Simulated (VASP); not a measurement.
A run of VASP 6.6.1 is set up as follows.

Contents of INCAR:

```
SYSTEM = MgSe
PREC     = Accurate       ! precision mode
ENCUT    = 600            ! plane-wave cutoff, eV
EDIFF    = 1E-6           ! SCF threshold, eV
ISMEAR   = 0              ! smearing method
SIGMA    = 0.1            ! smearing width, eV
LREAL    = .FALSE.        ! projectors in reciprocal space
LASPH    = .TRUE.         ! aspherical terms in the spheres
NELM     = 120            ! most SCF steps
ALGO     = Normal         ! electronic algorithm
ISIF     = 2              ! what is computed and relaxed
LWAVE    = .FALSE.        ! write WAVECAR
LCHARG   = .FALSE.        ! write CHGCAR
GGA      = PS             ! functional
NBANDS   = 16             ! bands
GGA_COMPAT= .FALSE.
```

KPOINTS

```
Automatic mesh
0
G
  4 4 4
  0 0 0
```

Contents of POSCAR:

```
MgSe
1.0
    4.1052222483      0.0000000000      0.0000000000
    0.0000000000      5.8056610049      0.0000000000
    0.0000000000      0.0000000000      4.2737238219
Mg Se
2 2
Direct
    0.0000000000      0.0000000000      0.0000000000
    0.5000000000      0.5000000000      0.4999899000
    0.5000000000      0.2500000000      0.0000000000
    0.0000000000      0.7500000000      0.4999899000
```

Potentials or basis: VASP PAW PBE potentials, release 64 (Mg, Se).

Run with:

```sh
$ cat potpaw_PBE.64/Mg/POTCAR potpaw_PBE.64/Se/POTCAR > POTCAR
$ mpirun -np 1 vasp_std > vasp.out
```

(1) Predict the pressure.

(2) What does it give for the band gap on the k mesh?

Results:

(1) 1.5 GPa.

(2) 2.57 eV.

Caveat: the PAW data sets were made with another functional, which shifts forces and pressure a little.

The PBEsol single point behind this (4 atoms in its input) took 49 s of wall time on one MPI rank of AMD EPYC 9R45 (Zen 5). The host was shared, so the time is rough.
